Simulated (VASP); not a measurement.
NaFeO3: single point with LDA+U

Crystal: NaFeO3.

```
Na Fe O
1.0
     3.83048    0.00000    0.00000
     0.00000    3.83048    0.00000
     0.00000    0.00000    3.83048
Na Fe O
1 1 3
Direct
  0.00000 0.00000 0.00000
  0.50000 0.50000 0.50000
  0.50000 0.50000 0.00000
  0.50000 0.00000 0.50000
  0.00000 0.50000 0.50000
```

```
Program                : VASP 6.6.1
Task                   : single point
Functional             : LDA
Potentials or basis    : VASP PAW LDA potentials, release 64 (Na_pv, Fe, O)
Cutoff                 : 600 eV
k mesh                 : 6 × 6 × 6
Occupations            : fermi-dirac, width 0.1 eV
Spin                   : collinear spin, ferromagnetic start
Starting moments       : [0.0, 3.5, 0.0, 0.0, 0.0] μB
Hubbard terms          : Fe d U = 4.0 eV
Dipole correction      : no
Further INCAR settings : ALGO = Normal; EDIFF = 1e-06; NBANDS = 28
```

```
Pressure                                              : -14.4 GPa
Net moment                                            : 4.62 μB per cell
Site moments                                          : Na +0.00; Fe +3.45; O +0.31 μB
Valence electrons inside the program's atomic spheres : Na 6.01; Fe 7.09; O 4.88
```

Levels at points of the mesh, in eV from the Fermi level:
Spin up:
| k point | band 17 | band 18 | band 19 | band 20 | band 21 | band 22 |
| --- | --- | --- | --- | --- | --- | --- |
| (0.00, 0.00, 0.00) | -1.11 | -0.77 | -0.77 | -0.77 | 5.73 | 11.05 |
| (0.50, 0.00, 0.00) | -0.91 | -0.89 | -0.89 | 0.01 | 8.72 | 9.20 |
| (0.50, 0.50, 0.00) | -0.90 | -0.90 | -0.09 | 2.21 | 9.96 | 10.88 |
| (0.50, 0.50, 0.50) | -0.07 | -0.07 | 2.21 | 2.21 | 8.50 | 11.94 |
Spin down:
| k point | band 10 | band 11 | band 12 | band 13 | band 14 | band 15 | band 16 | band 17 | band 18 | band 19 |
| --- | --- | --- | --- | --- | --- | --- | --- | --- | --- | --- |
| (0.00, 0.00, 0.00) | -0.40 | -0.40 | -0.40 | -0.21 | -0.21 | -0.21 | 0.90 | 0.90 | 0.90 | 1.50 |
| (0.50, 0.00, 0.00) | -2.07 | -1.98 | -1.98 | -0.82 | -0.28 | -0.28 | 0.92 | 1.50 | 2.41 | 2.41 |
| (0.50, 0.50, 0.00) | -2.68 | -1.96 | -1.96 | -1.33 | -1.33 | 0.68 | 2.32 | 2.41 | 2.41 | 2.60 |
| (0.50, 0.50, 0.50) | -3.76 | -3.76 | -3.76 | 0.70 | 0.70 | 0.70 | 2.64 | 2.64 | 2.64 | 5.27 |

Eigenvalues of the final occupation matrices:
| site | spin | trace | eigenvalues |
| --- | --- | --- | --- |
| site 2 d | 1 | 4.71 | 0.87 0.87 0.99 0.99 0.99 |
| site 2 d | 2 | 1.28 | 0.20 0.20 0.20 0.35 0.35 |

Run time: 62 s on 1 thread of Intel Xeon 8481C (shared host), peak memory 0.2 GiB.

Caveat: the cell stands under tension; a cell with one magnetic atom can't hold antiferromagnetic order, which such compounds often take. The state reached can hang on the start; a lower one may exist.
